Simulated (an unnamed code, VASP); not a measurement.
# One calculation of Ru, two programs

The input INCAR:

```
SYSTEM = Ru
ALGO     = Fast           ! electronic algorithm
EDIFF    = 1E-7           ! SCF threshold, eV
ENCUT    = 520            ! plane-wave cutoff, eV
GGA      = PS             ! functional
ISIF     = 2              ! what is computed and relaxed
ISMEAR   = 0              ! smearing method
LASPH    = .TRUE.         ! aspherical terms in the spheres
LCHARG   = .FALSE.        ! write CHGCAR
LREAL    = .FALSE.        ! projectors in reciprocal space
LWAVE    = .FALSE.        ! write WAVECAR
NBANDS   = 21             ! bands
NELM     = 100            ! most SCF steps
PREC     = Accurate       ! precision mode
SIGMA    = 0.15           ! smearing width, eV
```

File KPOINTS:

```
k-points
0
G
  24 24 12
  0 0 0
```

The input POSCAR:

```
Ru
1.0
    2.7057993342      0.0000000000      0.0000000000
   -1.3528996671      2.3432909610      0.0000000000
    0.0000000000      0.0000000000      4.3889475000
Ru
2
Direct
    0.3333333333      0.6666666667      0.2500000000
    0.6666666667      0.3333333333      0.7500000000
```

Input for the unnamed code:

```yaml
crystal:
  lattice:
    - [2.7057993342, 0.0, 0.0]
    - [-1.3528996671, 2.343290961, 0.0]
    - [0.0, 0.0, 4.3889475]
  atoms:
    - { symbol: Ru, position: [0.3333333333, 0.6666666667, 0.25] }
    - { symbol: Ru, position: [0.6666666667, 0.3333333333, 0.75] }
basis:
  ecutwfc: 420
kpoints:
  mp_grid: { grid: [24, 24, 12] }
hamiltonian:
  xc: pbesol
scf:
  occupations: { method: gaussian, width: 0.15 }
output:
  forces: true
  stress: true
  eigenvalues: true
```

Change from the starting cell: strain +0.0250 x Voigt [0, 0, 1, 0, 0, 0], atoms carried along.

Alike in both runs: task single point; functional PBEsol; k mesh 24 × 24 × 12; occupations gaussian, width 0.15 eV; no spin polarisation.

|  | VASP | unnamed code |
| --- | --- | --- |
| version | VASP 6.6.1 | unnamed code |
| potentials or method | VASP PAW PBE potentials, release 64 (Ru_pv) | scalar-relativistic, plane waves, PAW |
| plane-wave cutoff (eV) | 520 | 420 |
| valence electrons in the cell | 28 | 32 |

|  | VASP | unnamed code | unnamed code less VASP |
| --- | --- | --- | --- |
| gap on the k mesh at the Fermi level (eV) | none | none | - |
| pressure (GPa) | -13.8 | -13.7 | +0.12 |
| traceless stress, the component that is largest in VASP (GPa) | -8.30 | -8.32 | -0.015 |

VASP's potentials were made for PBE, not for PBEsol. A gap of «none» marks a metal or a gap that the smearing closes. The functional is the same, so the differences come from potentials, cutoffs and numerics. VASP's potentials hold 28 valence electrons a cell and the unnamed code's 32, so a difference there can come from the potentials and not from the codes.

How long it took:

|  | unnamed code | VASP |
| --- | --- | --- |
| wall time | 19 s | not given |
| run on | 1 thread | 1 core |
| processor | Intel Xeon at 2.5 GHz (Skylake/Cascade Lake) | Intel Xeon 6975P-C (Granite Rapids) |
| launch command | `dft run input.yaml --threads 1 --pin off --max-ram 2560MiB --backend cpu --events-out ev --progress --plain --runs-dir out` | `mpirun -np 1 vasp_std > vasp.out` |

Each time is that of a single run on a host shared with other jobs, which can slow it. A time includes anything else that the run computed. The unnamed code was a development build. These times show the scale of the cost.
